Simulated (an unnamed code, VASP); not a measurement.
# Two plane-wave programs on InSb

The input INCAR:

```
SYSTEM = InSb
ALGO     = Normal         ! electronic algorithm
EDIFF    = 1E-7           ! SCF threshold, eV
EDIFFG   = -0.002         ! ionic threshold
ENCUT    = 500            ! plane-wave cutoff, eV
GGA      = PS             ! functional
GGA_COMPAT= .False.      
IBRION   = 2              ! ionic algorithm
ISIF     = 3              ! what is computed and relaxed
ISMEAR   = 0              ! smearing method
LASPH    = .True.         ! aspherical terms in the spheres
LCHARG   = .False.        ! write CHGCAR
LREAL    = .False.        ! projectors in reciprocal space
LWAVE    = .False.        ! write WAVECAR
NELM     = 120            ! most SCF steps
NELMIN   = 4            
NSW      = 100            ! ionic steps
PREC     = Accurate       ! precision mode
SIGMA    = 0.1            ! smearing width, eV
```

File KPOINTS:

```
k-points
0
Gamma
  10 10 10
  0 0 0
```

File POSCAR:

```
InSb
1.0
    0.0000000000      3.2395000000      3.2395000000
    3.2395000000      0.0000000000      3.2395000000
    3.2395000000      3.2395000000      0.0000000000
In Sb
1 1
Direct
    0.0000000000      0.0000000000      0.0000000000
    0.2500000000      0.2500000000      0.2500000000
```

Input for the unnamed code:

```yaml
crystal:
  lattice:
    - [0.0, 3.2395, 3.2395]
    - [3.2395, 0.0, 3.2395]
    - [3.2395, 3.2395, 0.0]
  atoms:
    - { symbol: In, position: [0.0, 0.0, 0.0] }
    - { symbol: Sb, position: [0.25, 0.25, 0.25] }
basis:
  ecutwfc: 420
kpoints:
  mp_grid: { grid: [10, 10, 10] }
hamiltonian:
  xc: pbesol
  pseudopotentials: { kind: paw }
scf:
  occupations: { method: gaussian, width: 0.1 }
output:
  forces: true
  stress: true
  eigenvalues: true
  write_density: true
  write_potential: true
  elf: true
  volumetric_format: npy
relax:
  adjacent_minimum: "off"
  f_tol: 0.002
  max_steps: 80
  cell: { stress_tol: 0.02 }
```

Alike in both runs: task relaxation of cell and atoms; functional PBEsol; k mesh 10 × 10 × 10; occupations gaussian, width 0.1 eV; no spin polarisation.

|  | VASP | unnamed code |
| --- | --- | --- |
| version | VASP 6.6.1 | unnamed code |
| potentials or method | VASP PAW PBE potentials, release 64 (In_d, Sb) | scalar-relativistic, plane waves, PAW |
| plane-wave cutoff (eV) | 500 | 420 |
| valence electrons in the cell | 18 | 28 |

|  | VASP | unnamed code | unnamed code less VASP |
| --- | --- | --- | --- |
| gap on the k mesh at the Fermi level, each at its own relaxed structure (eV) | none | none | - |
| relaxed volume (Å³/atom) | 34.65 | 34.65 | -0.002 |
| relaxed length of the cell vector where the two differ most in proportion (Å) | 4.610 | 4.610 | -0.0001 |

VASP's potentials were made for PBE, not for PBEsol. A gap of «none» marks a metal or a gap that the smearing closes. VASP's potentials hold 18 valence electrons a cell and the unnamed code's 28, so a difference there can come from the potentials and not from the codes.

Spin-orbit coupling is off throughout.

Cost of the runs:

|  | unnamed code | VASP |
| --- | --- | --- |
| wall time | 8.1 s | not given |
| run on | 4 threads | 1 core |
| processor | Intel Xeon 6975P-C (Granite Rapids) | Intel Xeon Platinum 8259CL (Skylake/Cascade Lake) |
| launch command | `dft run input.yaml --threads 4 --pin off --max-ram 8192MiB --backend cpu --events-out ev --progress --plain --runs-dir out` | `mpirun -np 1 vasp_std > vasp.out` |

Each run was timed once on a shared host, so it is rough. The unnamed code's time covers its whole relaxation, of 4 steps. The unnamed code was a development build.
